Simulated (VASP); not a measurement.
# TaAs3O (P1) in VASP: single point with r2SCAN

Aim: the single point of TaAs3O with r2SCAN.

Program: VASP 6.6.1. These are calculated values, not measurements. Logs are shortened: lines on timing, memory, paths and dates and some standing lists are left out, and cuts for length are marked.

### Step 1. The cell of the first run

The typed cell holds 10 atoms: a = 6.122 Å, b = 6.052 Å, c = 5.395 Å, α = 90.41°, β = 90.28°, γ = 59.75°.

### Step 2. Single point, r2SCAN

File POSCAR:

```
TaAs3O
1.0
    3.0669974100      5.2981072400     -0.0150095800
   -2.9974437700      5.2579507800     -0.0216581300
    0.0059179100     -0.0188392300      5.3946856900
As Ta O
6 2 2
Direct
    0.1518810000      0.1552650000      0.2728710000
    0.8014970000      0.3343560000      0.7400950000
    0.6388800000      0.1787840000      0.2687780000
    0.8419320000      0.8143740000      0.7505140000
    0.1759090000      0.6816900000      0.2245230000
    0.3296370000      0.8313770000      0.7508900000
    0.6583700000      0.6666710000      0.2447300000
    0.3632550000      0.3011950000      0.7529540000
    0.0035790000      0.0116590000      0.9803530000
    0.9917470000      0.0065180000      0.4951070000
```

File INCAR.step1:

```
SYSTEM = TaAs3O
PREC     = Accurate       ! precision mode
ENCUT    = 520            ! plane-wave cutoff, eV
ISMEAR   = -1             ! smearing method
SIGMA    = 0.1            ! smearing width, eV
LREAL    = .False.        ! projectors in reciprocal space
LASPH    = .True.         ! aspherical terms in the spheres
NELM     = 100            ! most SCF steps
NBANDS   = 43             ! bands
GGA      = PE             ! functional
ALGO     = Normal         ! electronic algorithm
EDIFF    = 1E-4           ! SCF threshold, eV
LWAVE    = .True.         ! write WAVECAR
LCHARG   = .False.        ! write CHGCAR
```

File INCAR.step2:

```
SYSTEM = TaAs3O
PREC     = Accurate       ! precision mode
ENCUT    = 520            ! plane-wave cutoff, eV
EDIFF    = 1E-6           ! SCF threshold, eV
ISMEAR   = -1             ! smearing method
SIGMA    = 0.1            ! smearing width, eV
LREAL    = .False.        ! projectors in reciprocal space
LASPH    = .True.         ! aspherical terms in the spheres
NELM     = 100            ! most SCF steps
ALGO     = Normal         ! electronic algorithm
ISIF     = 2              ! what is computed and relaxed
LWAVE    = .False.        ! write WAVECAR
LCHARG   = .False.        ! write CHGCAR
METAGGA  = R2SCAN         ! meta-GGA
LMIXTAU  = .True.       
NBANDS   = 43             ! bands
ISTART   = 1
```

File KPOINTS:

```
Automatic mesh
0
Gamma
  4 4 4
  0.5 0.5 0.5
```

Potentials or basis: VASP PAW PBE potentials, release 64 (As, Ta_pv, O).

Run with:

```bash
cat potpaw_PBE.64/As/POTCAR potpaw_PBE.64/Ta_pv/POTCAR potpaw_PBE.64/O/POTCAR > POTCAR
cp INCAR.step1 INCAR
mpirun -np 1 vasp_std > vasp.out
cp INCAR.step2 INCAR
mpirun -np 1 vasp_std > vasp.out
```

OUTCAR:

```text
SYSTEM = TaAs3O
   PREC = Accurate
   ENCUT = 520
   EDIFF = 1E-6
   ISMEAR = -1
   LREAL = .False.
   LASPH = .True.
   NELM = 100
   ISIF = 2
   METAGGA = R2SCAN
   ISTART = 1

 ion  position               nearest neighbor table
   1  0.152  0.155  0.273-  10 2.03   9 2.20   5 2.81   7 3.02   7 3.05   8 3.20
   2  0.801  0.334  0.740-   9 2.15  10 2.17   8 2.79   7 3.20   7 3.22
   3  0.639  0.179  0.269-  10 2.23   8 3.00   7 3.02   7 3.04   8 3.14
   4  0.842  0.814  0.751-   9 2.26  10 2.28   8 2.93   8 3.14   7 3.20   7 3.23
   5  0.176  0.682  0.225-   9 2.18  10 2.24   1 2.81   7 2.91   7 3.22   8 3.22
   6  0.330  0.831  0.751-   9 2.13  10 2.26   8 2.95   8 3.11   7 3.18   7 3.24
   7  0.658  0.667  0.245-   5 2.91   3 3.02   1 3.02   3 3.04   1 3.05   6 3.18   2 3.20   4 3.20
                             5 3.22   2 3.22   4 3.23   6 3.24
   8  0.363  0.301  0.753-   2 2.79   4 2.93   6 2.95   3 3.00   6 3.11   4 3.14   3 3.14   1 3.20
                             5 3.22
   9  0.004  0.012  0.980-   6 2.13   2 2.15   5 2.18   1 2.20   4 2.26
  10  0.992  0.007  0.495-   1 2.03   2 2.17   3 2.23   5 2.24   6 2.26   4 2.28

  LATTYP: Found a triclinic cell.
 ALAT       =     6.0523701666
 B/A-ratio  =     1.0020169961
 C/A-ratio  =     0.8913403646
 COS(alpha) =     0.0021701185
 COS(beta)  =     0.0071554990
 COS(gamma) =     0.4894916408

  Lattice vectors:

 A1 = (   2.9974437700,  -5.2579507800,   0.0216581300)
 A2 = (   6.0644411800,   0.0401564600,   0.0066485500)
 A3 = (   0.0059179100,  -0.0188392300,   5.3946856900)

Analysis of symmetry for initial positions (statically):
=====================================================================
 Subroutine PRICEL returns:
 Original cell was already a primitive cell.

 Routine SETGRP: Setting up the symmetry group for a
 triclinic supercell.

 Subroutine GETGRP returns: Found  1 space group operations
 (whereof  1 operations were pure point group operations)
 out of a pool of  2 trial point group operations.

The static configuration has the point symmetry C_1 .

Analysis of symmetry for dynamics (positions and initial velocities):
=====================================================================
 Subroutine PRICEL returns:
 Original cell was already a primitive cell.

 Routine SETGRP: Setting up the symmetry group for a
 triclinic supercell.

 Subroutine GETGRP returns: Found  1 space group operations
 (whereof  1 operations were pure point group operations)
 out of a pool of  2 trial point group operations.

The dynamic configuration has the point symmetry C_1 .

[... 119 lines left out ...]
   NFREE  =      0    steps in history (QN), initial steepest desc. (CG)
   ISIF   =      2    stress and relaxation
   ISYM   =      2    0-nonsym 1-usesym 2-fastsym
   POTIM  = 0.5000    time-step for ionic-motion
   TEBEG  =    0.0;   TEEND  =   0.0 temperature during run
   PSTRESS=    0.0 pullay stress
   NELECT =      64.0000    total number of electrons
   NUPDOWN=      -1.0000    fix difference up-down
   EMIN   =  10.00;   EMAX   =-10.00  energy-range for DOS
   EFERMI =   0.00;   METHOD = LEGACY
   ISMEAR =    -1;   SIGMA  =   0.10  broadening in eV -4-tet -1-fermi 0-gaus
   EFERMI_NEDOS =   21; number of points for ismear=-14 and -15
   IALGO  =     38    algorithm
   IMIX   =      4    mixing-type and parameters
     AMIX     =   0.40;   BMIX     =  1.00
     AMIX_MAG =   1.60;   BMIX_MAG =  1.00
  volume/ion in A,a.u.               =      17.27       116.52
  Fermi-wavevector in a.u.,A,eV,Ry     =   1.175981  2.222281 18.815911  1.382930
  Thomas-Fermi vector in A             =   2.312352
   LORBIT       =      0    0 simple, 1 ext, 2 COOP (PROOUT), +10 PAW based schemes
   METAGGA = R2SCAN    functional components
   LHFCALC =     F    Hartree Fock is set to
   AEXX    =    0.0000 exact exchange contribution
   IVDW    =     0    specifies the selected vdW correction
   LEPSILON=     F    determine dielectric tensor
   LRPA    =     F    only Hartree local field effects (RPA)
 non-spin polarized calculation
  energy-cutoff  :      520.00
  volume of cell :      172.66
 maximum number of plane-waves:      4669
 NGX is ok and might be reduce to    48

 number of electron      64.0000006 magnetization

 Free energy of the ion-electron system (eV)
  ---------------------------------------------------
  ext. energy  EPLUGINS =         0.00000000
  ---------------------------------------------------
  free energy    TOTEN  =      -192.66292305 eV

  energy without entropy =     -192.47006792  energy(sigma->0) =     -192.56649548

 E-fermi :   5.9389     XC(G=0): -11.6825

 val. band max:        5.9116401127   @ k =   0.3750   0.1250   0.3750
 cond. band min:       5.9583643593   @ k =  -0.3750   0.1250   0.1250
 fundamental gap:      0.0467242466
 Fermi energy:         5.9389166000

 k-point     1 :       0.1250    0.1250    0.1250
  band No.  band energies     occupation
      1     -30.9591      2.00000
      2     -30.9472      2.00000
      3     -30.9276      2.00000
      4     -30.8558      2.00000
      5     -30.8277      2.00000
      6     -30.8079      2.00000
[... 1093 lines left out ...]
     42       9.3864      0.00000
     43       9.4887      0.00000

 [... further k-points ...]
[... 5 lines left out ...]
  --------------------------------------------------------------------------------------
  -------------------------------------------------------------------------------------
  Total       -8.1835915     -8.3118711    -10.5950207      1.5886078      0.0162385      0.1409492
  in kB      -75.9365008    -77.1268217    -98.3124332     14.7408771      0.1506789      1.3078839
  external PRESSURE =     -83.7919186 kB  Pullay stress =       0.0000000 kB

 VOLUME and BASIS-vectors are now :
 -----------------------------------------------------------------------------
  energy-cutoff  :      520.00
  volume of cell :      172.66
      direct lattice vectors                 reciprocal lattice vectors
     3.066997410  5.298107240 -0.015009580     0.164275376  0.093650436  0.000146836
    -2.997443770  5.257950780 -0.021658130    -0.165530737  0.095824804  0.000516223
     0.005917910 -0.018839230  5.394685690    -0.000207497  0.000645272  0.185370092

 POSITION                                       TOTAL-FORCE (eV/Angst)
 -----------------------------------------------------------------------------------
      0.00204      1.61592      1.46641        -0.230591      2.441050      0.270709
      1.46036      5.99050      3.97331        -1.968332      0.802609      0.232104
      1.42514      4.31983      1.43651        -2.155610     -1.150216      0.144297
      0.14560      8.72845      4.01851        -0.265498     -2.486829      0.270468
     -1.50249      4.51205      1.19383         2.332351     -1.284522     -0.364299
     -1.47657      6.10365      4.02786         1.453280      1.258501      0.457254
      0.02236      6.98883      1.29592        -0.451096     -0.107266     -0.370114
      0.21574      3.49405      4.04997         0.424859      0.381985     -0.326456
     -0.01817      0.06180      5.28839         0.783362     -0.262956      0.013376
      3.02508      5.27933      2.65592         0.077276      0.407643     -0.327340
 -----------------------------------------------------------------------------------
    total drift:                               -0.000004     -0.000013     -0.000778

  FREE ENERGIE OF THE ION-ELECTRON SYSTEM (eV)
  ---------------------------------------------------
  free  energy   TOTEN  =      -192.6629230479 eV

  energy  without entropy=     -192.4700679203  energy(sigma->0) =     -192.56649548
```

OSZICAR.step1:

```text
N       E                     dE             d eps       ncg     rms          rms(c)
DAV:   1     0.419268535586E+03    0.41927E+03   -0.30180E+04  2776   0.136E+03
DAV:   2    -0.290371106432E+02   -0.44831E+03   -0.42529E+03  3163   0.313E+02
DAV:   3    -0.629614125990E+02   -0.33924E+02   -0.32588E+02  3608   0.751E+01
DAV:   4    -0.638252016690E+02   -0.86379E+00   -0.85182E+00  3448   0.114E+01
DAV:   5    -0.638503487566E+02   -0.25147E-01   -0.25094E-01  3653   0.162E+00    0.172E+01
DAV:   6    -0.609953061424E+02    0.28550E+01   -0.54612E+01  3807   0.342E+01    0.119E+01
DAV:   7    -0.581857361284E+02    0.28096E+01   -0.20257E+01  3903   0.175E+01    0.516E+00
DAV:   8    -0.580867213933E+02    0.99015E-01   -0.25917E+00  3392   0.687E+00    0.315E+00
DAV:   9    -0.580573940883E+02    0.29327E-01   -0.55324E-01  3768   0.299E+00    0.114E+00
DAV:  10    -0.580314409897E+02    0.25953E-01   -0.10447E-01  3757   0.112E+00    0.663E-01
DAV:  11    -0.580222016115E+02    0.92394E-02   -0.78300E-02  3754   0.101E+00    0.332E-01
DAV:  12    -0.580205039135E+02    0.16977E-02   -0.62853E-03  3685   0.383E-01    0.146E-01
DAV:  13    -0.580203316879E+02    0.17223E-03   -0.20809E-03  3685   0.186E-01    0.575E-02
DAV:  14    -0.580203167194E+02    0.14968E-04   -0.22426E-04  2397   0.944E-02
   1 F= -.58020317E+02 E0= -.57916901E+02  d E =-.206831E+00
```

Run time: 9.3 min. Hardware: 1 thread of Intel Xeon Platinum 8488C (Sapphire Rapids), shared host; peak memory 0.44 GiB.

Results:

```
Free energy            : -192.6629 eV
Pressure               : -8.4 GPa
Largest force          : 2.687 eV/Å
Band gap on the k mesh : zero (bands 32 and 33 overlap by 0.36 eV)
```

Forces in eV/Å, atoms in the order of the input:
```
As  -0.231  2.441  0.271
As  -1.968  0.803  0.232
As  -2.156 -1.150  0.144
As  -0.265 -2.487  0.270
As   2.332 -1.285 -0.364
As   1.453  1.259  0.457
Ta  -0.451 -0.107 -0.370
Ta   0.425  0.382 -0.326
O    0.783 -0.263  0.013
O    0.077  0.408 -0.327
```

Levels at points of the mesh, in eV from the Fermi level:
```csv
k point,band 29,band 30,band 31,band 32,band 33,band 34,band 35,band 36
"(0.12, 0.12, 0.12)",-1.01,-0.80,-0.57,-0.17,-0.09,0.34,0.81,1.09
```

Caveat: the cell stands under tension; the PAW data sets were made with another functional, which shifts forces and pressure a little; spin-orbit coupling is left out, which moves the levels of the heavy elements.

The gap in the log of VASP goes by the Fermi energy; the results here count the filled bands.